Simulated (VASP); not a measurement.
Cs2SnI6:

```xyz
9
Lattice="0.0000 6.0211 6.0211 6.0211 0.0000 6.0211 6.0211 6.0211 0.0000" Properties=species:S:1:pos:R:3 pbc="T T T"
Cs    3.0105    3.0105    3.0105
Cs    9.0316    9.0316    9.0316
Sn    0.0000    0.0000    0.0000
I     9.1322    6.0211    6.0211
I     6.0211    2.9100    6.0211
I     6.0211    9.1322    6.0211
I     2.9100    6.0211    6.0211
I     6.0211    6.0211    9.1322
I     6.0211    6.0211    2.9100
```

* Program: VASP 6.6.1
* Task: relaxation of cell and atoms
* Functional: LDA
* Potentials or basis: VASP PAW LDA potentials, release 64 (Cs_sv, Sn_d, I)
* Cutoff: 500 eV
* k mesh: 4 × 4 × 4
* Occupations: fermi-dirac, width 0.02 eV
* Spin: no spin polarisation

At the start: pressure -2.0 GPa; volume 48.51 Å³/atom.

Question: How do energy, volume and symmetry change on relaxing?

Answer: Over 11 steps the energy falls by 59.4 meV/atom and the volume is 39.93 Å³/atom (-17.7 %); space group Fm-3m (No. 225, to 0.1 Å) before and after.

The path:
```
step  energy change (eV)  largest force (eV/Å)  pressure (GPa)  volume (Å³)
   1              0.0000                0.2134           -2.02       436.57
   2             -0.3030                0.3714           -0.43       399.04
   3             -0.3082                0.4682           -0.14       394.22
   4             -0.3711                0.4086           -0.12       387.46
   5             -0.5026                0.2460            0.12       367.63
   6             -0.3372                0.2916            1.63       330.02
   7             -0.5225                0.1783            0.36       358.99
   8             -0.5247                0.1288            0.47       355.01
   9             -0.5191                0.1601           -0.53       365.31
  10             -0.5344                0.0058            0.01       359.49
  11             -0.5344                0.0032            0.01       359.40
```

Final structure:
```yaml
crystal:
  lattice:
    - [0.00000, 5.64308, 5.64308]
    - [5.64308, 0.00000, 5.64308]
    - [5.64308, 5.64308, 0.00000]
  atoms:
    - { symbol: Cs, position: [0.25000, 0.25000, 0.25000] }
    - { symbol: Cs, position: [0.75000, 0.75000, 0.75000] }
    - { symbol: Sn, position: [0.00000, 0.00000, 0.00000] }
    - { symbol: I, position: [0.25244, 0.74756, 0.74756] }
    - { symbol: I, position: [0.25244, 0.74756, 0.25244] }
    - { symbol: I, position: [0.74756, 0.25244, 0.74756] }
    - { symbol: I, position: [0.74756, 0.25244, 0.25244] }
    - { symbol: I, position: [0.74756, 0.74756, 0.25244] }
    - { symbol: I, position: [0.25244, 0.25244, 0.74756] }
```

Caveat: the volume moved by over 15 % at a fixed basis, so the end points are rough.

The LDA cell relaxation behind this (9 atoms in its input) took 39 min of wall time on one MPI rank of virtual AMD Turin. The command was `mpirun -np 1 vasp_std > vasp.out`. The host was shared, so the time is rough.
